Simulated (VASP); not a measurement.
# GaAs (F-43m) in VASP: notebook

Runs on GaAs. Level: r2SCAN. Tasks: single point.

All numbers are computed with VASP 6.6.1; they aren't measurements. Logs are shortened: lines on timing, memory, paths and dates and some standing lists are left out, and cuts for length are marked.

## Step 1: The cell of the first run

Symmetry: F-43m, No. 216, cubic system. Conventional cell: a = 5.627 Å, b = 5.627 Å, c = 5.627 Å, α = 90.00°, β = 90.00°, γ = 90.00°. Within 3.2 Å of Ga (site symmetry -43m) lie 4 As at 2.44 Å. Within 3.2 Å of As (site symmetry -43m) lie 4 Ga at 2.44 Å.

## Step 2: Single point, r2SCAN

The input, POSCAR:

```
GaAs
1.0
    0.0000000000      2.8135433318      2.8135433318
    2.8135433318      0.0000000000      2.8135433318
    2.8135433318      2.8135433318      0.0000000000
Ga As
1 1
Direct
    0.0000000000      0.0000000000      0.0000000000
    0.2500000000      0.2500000000      0.2500000000
```

The input, INCAR.step1:

```
SYSTEM = GaAs
ALGO = Normal
EDIFF = 1E-4
ENCUT = 520
GGA = PE
ISMEAR = 0
LASPH = .True.
LCHARG = .False.
LREAL = .False.
LWAVE = .True.
NBANDS = 16
NELM = 80
PREC = Accurate
SIGMA = 0.05
```

The input, INCAR.step2:

```
SYSTEM = GaAs
ALGO = Normal
EDIFF = 1E-6
ENCUT = 520
ISIF = 2
ISMEAR = 0
ISTART = 1
LASPH = .True.
LCHARG = .True.
LELF = .True.
LMIXTAU = .True.
LREAL = .False.
LVHAR = .True.
LWAVE = .False.
METAGGA = R2SCAN
NBANDS = 16
NELM = 80
PREC = Accurate
SIGMA = 0.05
```

The input, KPOINTS:

```
k-points
0
Gamma
  6 6 6
  0 0 0
```

Potentials or basis: VASP PAW PBE potentials, release 64 (Ga_d, As).

On the command line:

```bash
$ cat potpaw_PBE.64/Ga_d/POTCAR potpaw_PBE.64/As/POTCAR > POTCAR
$ cp INCAR.step1 INCAR
$ mpirun -np 1 vasp_std > vasp.out
$ cp INCAR.step2 INCAR
$ mpirun -np 1 vasp_std > vasp.out
```

OUTCAR:

```text
SYSTEM = GaAs
   EDIFF = 1E-6
   ENCUT = 520
   ISIF = 2
   ISMEAR = 0
   ISTART = 1
   LASPH = .True.
   LREAL = .False.
   METAGGA = R2SCAN
   NELM = 80
   PREC = Accurate

 ion  position               nearest neighbor table
   1  0.000  0.000  0.000-   2 2.44   2 2.44   2 2.44   2 2.44
   2  0.250  0.250  0.250-   1 2.44   1 2.44   1 2.44   1 2.44

  LATTYP: Found a face centered cubic cell.
 ALAT       =     5.6270866636

  Lattice vectors:

 A1 = (   0.0000000000,   2.8135433318,   2.8135433318)
 A2 = (   2.8135433318,   0.0000000000,   2.8135433318)
 A3 = (   2.8135433318,   2.8135433318,   0.0000000000)

Analysis of symmetry for initial positions (statically):
=====================================================================
 Subroutine PRICEL returns:
 Original cell was already a primitive cell.

 Routine SETGRP: Setting up the symmetry group for a
 face centered cubic supercell.

 Subroutine GETGRP returns: Found 24 space group operations
 (whereof 24 operations were pure point group operations)
 out of a pool of 48 trial point group operations.

The static configuration has the point symmetry T_d .

Analysis of symmetry for dynamics (positions and initial velocities):
=====================================================================
 Subroutine PRICEL returns:
 Original cell was already a primitive cell.

 Routine SETGRP: Setting up the symmetry group for a
 face centered cubic supercell.

 Subroutine GETGRP returns: Found 24 space group operations
 (whereof 24 operations were pure point group operations)
 out of a pool of 48 trial point group operations.

The dynamic configuration has the point symmetry T_d .

 Subroutine INISYM returns: Found 24 space group operations
 (whereof 24 operations are pure point group operations),
 and found     1 'primitive' translations

----------------------------------------------------------------------------------------

                                     Primitive cell

  volume of cell :      44.5442

  direct lattice vectors                    reciprocal lattice vectors
     0.000000000  2.813543332  2.813543332    -0.177711853  0.177711853  0.177711853
     2.813543332  0.000000000  2.813543332     0.177711853 -0.177711853  0.177711853
     2.813543332  2.813543332  0.000000000     0.177711853  0.177711853 -0.177711853

  length of vectors
     3.978951138  3.978951138  3.978951138     0.307805959  0.307805959  0.307805959

  position of ions in fractional coordinates (direct lattice)
     0.000000000  0.000000000  0.000000000
     0.250000000  0.250000000  0.250000000

  ion indices of the primitive-cell ions
   primitive index   ion index
                 1           1
                 2           2

----------------------------------------------------------------------------------------

 KPOINTS: k-points

Automatic generation of k-mesh.
 Grid dimensions read from file:
 generate k-points for:    6    6    6

 Generating k-lattice:

  Cartesian coordinates                     Fractional coordinates (reciprocal lattice)
    -0.029618642  0.029618642  0.029618642     0.166666667  0.000000000  0.000000000
     0.029618642 -0.029618642  0.029618642     0.000000000  0.166666667  0.000000000
     0.029618642  0.029618642 -0.029618642     0.000000000  0.000000000  0.166666667

  Length of vectors
     0.051300993  0.051300993  0.051300993

  Shift w.r.t. Gamma in fractional coordinates (k-lattice)
     0.000000000  0.000000000  0.000000000

 Subroutine IBZKPT returns following result:
 ===========================================

 Found     16 irreducible k-points:

 Following reciprocal coordinates:
            Coordinates               Weight
  0.000000  0.000000  0.000000      1.000000
  0.166667  0.000000  0.000000      8.000000
  0.333333  0.000000  0.000000      8.000000
  0.500000  0.000000  0.000000      4.000000
  0.166667  0.166667  0.000000      6.000000
  0.333333  0.166667  0.000000     24.000000
[... 8 lines left out ...]
 -0.333333  0.333333  0.166667     24.000000
 -0.333333  0.500000  0.166667     12.000000
   k-points           NKPTS =     16   k-points in BZ     NKDIM =     16   number of bands    NBANDS=     16
   number of dos      NEDOS =    301   number of ions     NIONS =      2
   total plane-waves  NPLWV =  27000
   dimension x,y,z NGX =    30 NGY =   30 NGZ =   30
   dimension x,y,z NGXF=    60 NGYF=   60 NGZF=   60
   ions per type =               1   1
   NGX,Y,Z   is equivalent  to a cutoff of  12.53, 12.53, 12.53 a.u.
   NGXF,Y,Z  is equivalent  to a cutoff of  25.07, 25.07, 25.07 a.u.
 SYSTEM =  GaAs
   PREC   = accura    normal or accurate (medium, high low for compatibility)
   ISTART =      1    job   : 0-new  1-cont  2-samecut
   ICHARG =      0    charge: 1-file 2-atom 10-const
   ISPIN  =      1    spin polarized calculation?
   LNONCOLLINEAR =      F non collinear calculations
   LSORBIT =      F    spin-orbit coupling
   LASPH  =      T    aspherical Exc in radial PAW
   ENCUT  =  520.0 eV  38.22 Ry    6.18 a.u.   7.40  7.40  7.40*2*pi/ulx,y,z
   NELM   =     80;   NELMIN=  2; NELMDL=  0     # of ELM steps
   EDIFF  = 0.1E-05   stopping-criterion for ELM
   LREAL  =      F    real-space projection
[... 7 lines left out ...]
   TEBEG  =    0.0;   TEEND  =   0.0 temperature during run
   PSTRESS=    0.0 pullay stress
   NELECT =      18.0000    total number of electrons
   NUPDOWN=      -1.0000    fix difference up-down
   EMIN   =  10.00;   EMAX   =-10.00  energy-range for DOS
   EFERMI =   0.00;   METHOD = LEGACY
   ISMEAR =     0;   SIGMA  =   0.05  broadening in eV -4-tet -1-fermi 0-gaus
   EFERMI_NEDOS =   21; number of points for ismear=-14 and -15
   IALGO  =     38    algorithm
   IMIX   =      4    mixing-type and parameters
     AMIX     =   0.40;   BMIX     =  1.00
     AMIX_MAG =   1.60;   BMIX_MAG =  1.00
  volume/ion in A,a.u.               =      22.27       150.30
  Fermi-wavevector in a.u.,A,eV,Ry     =   1.210325  2.287183 19.930997  1.464887
  Thomas-Fermi vector in A             =   2.345875
   LORBIT       =      0    0 simple, 1 ext, 2 COOP (PROOUT), +10 PAW based schemes
   METAGGA = R2SCAN    functional components
   LHFCALC =     F    Hartree Fock is set to
   AEXX    =    0.0000 exact exchange contribution
   IVDW    =     0    specifies the selected vdW correction
   LEPSILON=     F    determine dielectric tensor
   LRPA    =     F    only Hartree local field effects (RPA)
 non-spin polarized calculation
 Gauss-broadening in eV      SIGMA  =   0.05
  energy-cutoff  :      520.00
  volume of cell :       44.54
 maximum number of plane-waves:      1243
 NGX is ok and might be reduce to    30

 number of electron      18.0000006 magnetization

 Free energy of the ion-electron system (eV)
  ---------------------------------------------------
  ext. energy  EPLUGINS =         0.00000000
  ---------------------------------------------------
  free energy    TOTEN  =       -27.03104517 eV

  energy without entropy =      -27.03104517  energy(sigma->0) =      -27.03104517

 E-fermi :   4.0665     XC(G=0): -10.3209

 val. band max:        3.8204327363   @ k =   0.0000   0.0000   0.0000
 cond. band min:       4.9305829261   @ k =   0.0000   0.0000   0.0000
 fundamental gap:      1.1101501898
 Fermi energy:         4.0665004594

 k-point     1 :       0.0000    0.0000    0.0000
  band No.  band energies     occupation
      1     -11.4488      2.00000
      2     -11.4488      2.00000
      3     -11.4487      2.00000
      4     -11.3556      2.00000
      5     -11.3556      2.00000
      6      -9.4958      2.00000
[... 8 lines left out ...]
     15      14.4816      0.00000
     16      14.4816      0.00000

 k-point     2 :       0.1667    0.0000    0.0000
  band No.  band energies     occupation
      1     -11.4762      2.00000
      2     -11.4421      2.00000
      3     -11.4420      2.00000
      4     -11.3557      2.00000
      5     -11.3557      2.00000
      6      -9.1508      2.00000
[... 8 lines left out ...]
     15      13.3986      0.00000
     16      13.4791      0.00000

 k-point     3 :       0.3333    0.0000    0.0000
  band No.  band energies     occupation
      1     -11.5221      2.00000
      2     -11.4308      2.00000
      3     -11.4308      2.00000
      4     -11.3539      2.00000
      5     -11.3538      2.00000
      6      -8.2625      2.00000
[... 8 lines left out ...]
     15      14.0800      0.00000
     16      14.0800      0.00000

 k-point     4 :       0.5000    0.0000    0.0000
  band No.  band energies     occupation
      1     -11.5422      2.00000
      2     -11.4265      2.00000
      3     -11.4265      2.00000
      4     -11.3515      2.00000
      5     -11.3515      2.00000
      6      -7.5972      2.00000
[... 8 lines left out ...]
     15      16.4525      0.00000
     16      16.4526      0.00000

 k-point     5 :       0.1667    0.1667    0.0000
  band No.  band energies     occupation
      1     -11.4900      2.00000
      2     -11.4354      2.00000
      3     -11.4354      2.00000
      4     -11.3615      2.00000
      5     -11.3520      2.00000
      6      -9.0362      2.00000
[... 8 lines left out ...]
     15      14.2311      0.00000
     16      14.9546      0.00000

 k-point     6 :       0.3333    0.1667    0.0000
  band No.  band energies     occupation
      1     -11.5255      2.00000
      2     -11.4255      2.00000
      3     -11.4228      2.00000
      4     -11.3647      2.00000
      5     -11.3492      2.00000
      6      -8.3168      2.00000
[... 8 lines left out ...]
     15      15.3259      0.00000
     16      15.3740      0.00000
[... 115 lines left out ...]
 k-point    13 :       0.5000    0.5000    0.0000
  band No.  band energies     occupation
      1     -11.5764      2.00000
      2     -11.3934      2.00000
      3     -11.3934      2.00000
      4     -11.3842      2.00000
      5     -11.3411      2.00000
      6      -6.8013      2.00000
[... 8 lines left out ...]
     15      17.8896      0.00000
     16      17.9285      0.00000

 k-point    14 :       0.5000    0.3333    0.1667
  band No.  band energies     occupation
      1     -11.5486      2.00000
      2     -11.4175      2.00000
      3     -11.4104      2.00000
      4     -11.3672      2.00000
      5     -11.3488      2.00000
      6      -7.5516      2.00000
[... 8 lines left out ...]
     15      15.7020      0.00000
     16      17.8196      0.00000

 k-point    15 :      -0.3333    0.3333    0.1667
  band No.  band energies     occupation
      1     -11.5573      2.00000
      2     -11.4164      2.00000
      3     -11.4047      2.00000
      4     -11.3645      2.00000
      5     -11.3515      2.00000
      6      -7.0059      2.00000
[... 8 lines left out ...]
     15      16.8399      0.00000
     16      17.3458      0.00000

 k-point    16 :      -0.3333    0.5000    0.1667
  band No.  band energies     occupation
      1     -11.5668      2.00000
      2     -11.4076      2.00000
      3     -11.3975      2.00000
      4     -11.3726      2.00000
      5     -11.3475      2.00000
      6      -6.7539      2.00000
[... 8 lines left out ...]
     15      16.7905      0.00000
     16      18.0727      0.00000

------------------------ aborting loop because EDIFF is reached ----------------------------------------

  FORCE on cell =-STRESS in cart. coord.  units (eV):
  Direction    XX          YY          ZZ          XY          YZ          ZX
  --------------------------------------------------------------------------------------
  -------------------------------------------------------------------------------------
  Total        0.4745264      0.4745264      0.4745264      0.0000000      0.0000000     -0.0000000
  in kB       17.0679013     17.0679013     17.0679013      0.0000000      0.0000000     -0.0000000
  external PRESSURE =      17.0679013 kB  Pullay stress =       0.0000000 kB

 VOLUME and BASIS-vectors are now :
 -----------------------------------------------------------------------------
  energy-cutoff  :      520.00
  volume of cell :       44.54
      direct lattice vectors                 reciprocal lattice vectors
     0.000000000  2.813543332  2.813543332    -0.177711853  0.177711853  0.177711853
     2.813543332  0.000000000  2.813543332     0.177711853 -0.177711853  0.177711853
     2.813543332  2.813543332  0.000000000     0.177711853  0.177711853 -0.177711853

 POSITION                                       TOTAL-FORCE (eV/Angst)
 -----------------------------------------------------------------------------------
      0.00000      0.00000      0.00000        -0.000000      0.000000      0.000000
      1.40677      1.40677      1.40677         0.000000     -0.000000     -0.000000
 -----------------------------------------------------------------------------------
    total drift:                                0.000002      0.000002      0.000002

  FREE ENERGIE OF THE ION-ELECTRON SYSTEM (eV)
  ---------------------------------------------------
  free  energy   TOTEN  =       -27.0310451702 eV

  energy  without entropy=      -27.0310451702  energy(sigma->0) =      -27.03104517
```

Wall time 40 s (1 thread of AMD EPYC 7R13 (Zen 3), shared host); peak memory 0.14 GiB.

What came out:

- Free energy: -27.0310 eV
- Pressure: 1.7 GPa
- Band gap on the k mesh: 1.11 eV

Caveat: the PAW data sets were made with another functional, which shifts forces and pressure a little.

(Part 1 of 2 ends here.)
